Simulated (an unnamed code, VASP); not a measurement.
# K in VASP and in the unnamed code

The input POSCAR:

```
K
1.0
    4.5370190928      0.0000000000      0.0000000000
    0.0000000000      4.5370190928      0.0000000000
    0.0000000000      0.0000000000      3.6831520995
K
1
Direct
    0.0000000000      0.0000000000      0.0000000000
```

File INCAR.step1:

```
PREC = Accurate ; ENCUT = 520
ISMEAR = 0 ; SIGMA = 0.15
LREAL = False ; LASPH = True
NELM = 100 ; NBANDS = 10
GGA = PE ; ALGO = Normal
EDIFF = 1E-4 ; LWAVE = True
LCHARG = False
```

INCAR.step2

```
PREC = Accurate ; ENCUT = 520
EDIFF = 1E-7 ; ISMEAR = 0
SIGMA = 0.15 ; LREAL = False
LASPH = True ; NELM = 100
ALGO = Normal ; ISIF = 2
LWAVE = False ; LCHARG = True
METAGGA = R2SCAN ; LMIXTAU = True
LELF = True ; LVHAR = True
NBANDS = 10 ; ISTART = 1
```

Contents of KPOINTS:

```
regular mesh
0
Gamma
  12 12 12
```

Input for the unnamed code:

```yaml
crystal:
  lattice:
    - [4.5370190928, 0.0, 0.0]
    - [0.0, 4.5370190928, 0.0]
    - [0.0, 0.0, 3.6831520995]
  atoms:
    - { symbol: K, position: [0.0, 0.0, 0.0] }
basis:
  ecutwfc: 500
kpoints:
  mp_grid: { grid: [12, 12, 12] }
hamiltonian:
  xc: r2scan
scf:
  occupations: { method: gaussian, width: 0.15 }
output:
  forces: true
  stress: true
  eigenvalues: true
```

Alike in both runs: task single point; functional r2SCAN; k mesh 12 × 12 × 12; occupations gaussian, width 0.15 eV; no spin polarisation.

|  | VASP | unnamed code |
| --- | --- | --- |
| version | VASP 6.6.1 | unnamed code |
| potentials or method | VASP PAW PBE potentials, release 64 (K_sv) | scalar-relativistic, plane waves, PAW |
| plane-wave cutoff (eV) | 520 | 500 |
| valence electrons in the cell | 9 | 9 |

|  | VASP | unnamed code | unnamed code less VASP |
| --- | --- | --- | --- |
| gap on the k mesh at the Fermi level (eV) | none | none | - |
| pressure (GPa) | 0.3 | 0.3 | +0.02 |
| traceless stress, the component that is largest in VASP (GPa) | 1.57 | 1.57 | -0.006 |

VASP's potentials were made for PBE, not for r2SCAN. A gap of «none» marks a metal or a gap that the smearing closes.

Time and hardware:

- unnamed code: 4.5 s of wall time on 1 thread of an AMD EPYC 9R45 (Zen 5), started by `dft run input.yaml --threads 1 --pin off --max-ram 2048MiB --backend cpu --events-out ev --progress --plain --runs-dir out`.

Each time is that of a single run on a host shared with other jobs, which can slow it. A time includes anything else that the run computed. The unnamed code was a development build. These times show the scale of the cost.
